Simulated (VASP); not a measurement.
**AlN: single point with r2SCAN**

Crystal: AlN.

```
Al N
1.0
     3.04806    0.00000    0.00000
    -1.52403    2.63970    0.00000
     0.00000    0.00000    4.86155
Al N
2 2
Direct
  0.33333 0.66667 0.99851
  0.66667 0.33333 0.49851
  0.33333 0.66667 0.38149
  0.66667 0.33333 0.88149
```

```
Program                : VASP 6.6.1
Task                   : single point
Functional             : r2SCAN
Potentials or basis    : VASP PAW PBE potentials, release 64 (Al, N)
Cutoff                 : 520 eV
k mesh                 : 12 × 12 × 6
Occupations            : gaussian, width 0.02 eV
Spin                   : no spin polarisation
Dipole correction      : no
Further INCAR settings : ALGO = Normal; EDIFF = 1e-06; NBANDS = 16
```

* Pressure: 14.3 GPa
* Band gap on the k mesh: 5.47 eV

Levels at points of the mesh, in eV from the valence-band top:
| k point | band 6 | band 7 | band 8 | band 9 | band 10 | band 11 |
| --- | --- | --- | --- | --- | --- | --- |
| (0.00, 0.00, 0.00) | -0.30 | -0.30 | 0.00 | 5.47 | 8.03 | 12.16 |
| (0.50, 0.00, 0.00) | -2.29 | -1.88 | -0.77 | 6.60 | 6.74 | 9.58 |
| (0.00, 0.00, 0.50) | -0.65 | -0.65 | -0.65 | 7.79 | 7.79 | 11.85 |
| (0.50, 0.00, 0.50) | -1.61 | -1.47 | -1.47 | 6.21 | 6.21 | 10.51 |

It took 66 s on 1 thread of Intel Xeon 8481C, with other jobs on the host, peak memory 0.18 GiB.

Caveat: the cell stands under pressure; the PAW data sets were made with another functional, which shifts forces and pressure a little. A k mesh can miss the band edges.
